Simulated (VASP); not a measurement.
Here is a VASP 6.6.1 calculation.

Contents of INCAR:

```
ALGO = Normal ; EDIFF = 1E-6
EDIFFG = -0.025 ; ENCUT = 600
GGA = PE ; IBRION = 2
ISIF = 3 ; ISMEAR = 0
KPAR = 4 ; LASPH = True
LCHARG = False ; LREAL = False
LWAVE = False ; NELM = 100
NSW = 80 ; PREC = Accurate
SIGMA = 0.2
```

KPOINTS

```
k-points
0
Gamma
  6 6 2
```

File POSCAR:

```
SiGe3
1.0
    4.0886517687      0.0065699453      0.0040958433
    0.0065699453      3.9917048170     -0.0608706382
    0.0115951337     -0.1723218242     11.3322944904
Si Ge
2 6
Direct
    0.4934788911      0.4819649196      0.2457998182
    0.5078901573      0.4347829660      0.7518526326
    0.0344996299      0.0547923639      0.4977569052
   -0.0790469171      0.0001521755      0.0079094719
    0.4748347003     -0.0374943971      0.3783573677
    0.5391676973     -0.0348296245      0.8761588847
   -0.0148283048      0.5261095062      0.1209170461
    0.0440041459      0.5745220904      0.6212478735
```

Potentials or basis: VASP PAW PBE potentials, release 64 (Si, Ge_d).

Launch:

```console
$ cat potpaw_PBE.64/Si/POTCAR potpaw_PBE.64/Ge_d/POTCAR > POTCAR
$ mpirun -np 4 vasp_std > vasp.out
```

Problem. Predict the relaxed volume.

Solution. 22.84 Å³/atom.

Problem. Predict the space group after relaxing (to 0.1 Å).

Solution. P-4m2 (No. 115).

Problem. What does it give for the band gap on the k mesh?

Solution. 0.17 eV (least direct gap 0.43 eV).

Final structure:
```xyz
8
Lattice="4.0167 -0.0002 0.0009 -0.0004 4.0182 -0.0010 -0.0006 -0.0013 11.3208" Properties=species:S:1:pos:R:3 pbc="T T T"
Si    2.0033    2.0066    2.8300
Si    2.0128    2.0081    8.4923
Ge    0.0045    0.0093    5.6622
Ge    4.0097    4.0074   11.3186
Ge    2.0123   -0.0006    4.2099
Ge    2.0032    4.0159    9.8664
Ge    4.0107    2.0003    1.4498
Ge    0.0059    2.0190    7.1141
```

A k mesh can miss the band edges.

The PBE cell relaxation behind this (8 atoms in its input) took 47 min on 4 MPI ranks of virtual AMD Turin. The host was shared with other jobs, which can slow a run.
